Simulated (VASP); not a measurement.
Here is a VASP 6.6.1 calculation.

Contents of POSCAR:

```
CsCl
1.0
    0.0000000000      3.5020953260      3.5020953260
    3.5020953260      0.0000000000      3.5020953260
    3.5020953260      3.5020953260      0.0000000000
Cs Cl
1 1
Direct
    0.0000000000      0.0000000000      0.0000000000
    0.5000000000      0.5000000000      0.5000000000
```

The input INCAR.step1:

```
SYSTEM = CsCl
ALGO = Normal
EDIFF = 1E-8
ENCUT = 500
ISMEAR = 0
LASPH = .TRUE.
LCHARG = .FALSE.
LMIXTAU = .TRUE.
LREAL = .FALSE.
LWAVE = .TRUE.
METAGGA = R2SCAN
NELM = 60
PREC = Accurate
SIGMA = 0.01
```

INCAR.step2

```
SYSTEM = CsCl
ALGO = Exact
EDIFF = 1E-8
ENCUT = 500
ISMEAR = 0
ISTART = 1
LASPH = .TRUE.
LCHARG = .FALSE.
LMIXTAU = .TRUE.
LOPTICS = .TRUE.
LREAL = .FALSE.
LWAVE = .TRUE.
METAGGA = R2SCAN
NBANDS = 264
NELM = 1
PREC = Accurate
SIGMA = 0.01
```

File INCAR.step3:

```
SYSTEM = CsCl
ALGO = EVGW0
EDIFF = 1E-8
ENCUT = 500
ENCUTGW = 120.0
ISMEAR = 0
ISTART = 1
LASPH = .TRUE.
LCHARG = .FALSE.
LMIXTAU = .TRUE.
LREAL = .FALSE.
LWAVE = .FALSE.
METAGGA = R2SCAN
NBANDS = 264
NBANDSGW = 16
NELMGW = 1
NOMEGA = 48
PREC = Accurate
PRECFOCK = Fast
SIGMA = 0.01
```

KPOINTS

```
k-points
0
G
  4 4 4
  0 0 0
```

Potentials or basis: VASP PAW PBE potentials, release 64 (Cs_sv_GW, Cl_GW).

Launch:

```bash
$ cat potpaw_PBE.64/Cs_sv_GW/POTCAR potpaw_PBE.64/Cl_GW/POTCAR > POTCAR
$ cp INCAR.step1 INCAR
$ mpirun -np 1 vasp_std > vasp.out
$ cp INCAR.step2 INCAR
$ mpirun -np 1 vasp_std > vasp.out
$ cp INCAR.step3 INCAR
$ mpirun -np 1 vasp_std > vasp.out
```

Question: What does it give for the quasiparticle gap?

Answer: 7.69 eV.

Question: Predict the least direct quasiparticle gap.

Answer: 7.72 eV.

Question: Estimate the band gap on the k mesh, mean-field level.

Answer: 5.49 eV, indirect (least direct gap 5.51 eV).

Caveat: bands, screening cutoff and mesh are small and nothing is extrapolated, so the quasiparticle values aren't converged; spin-orbit coupling is left out, which moves the levels of the heavy elements. A k mesh can miss the band edges.

Run time: the VASP run behind this (2 atoms in its input) took 12 min on one MPI rank of Intel Xeon 6975P-C. The host was shared, so the time is rough.
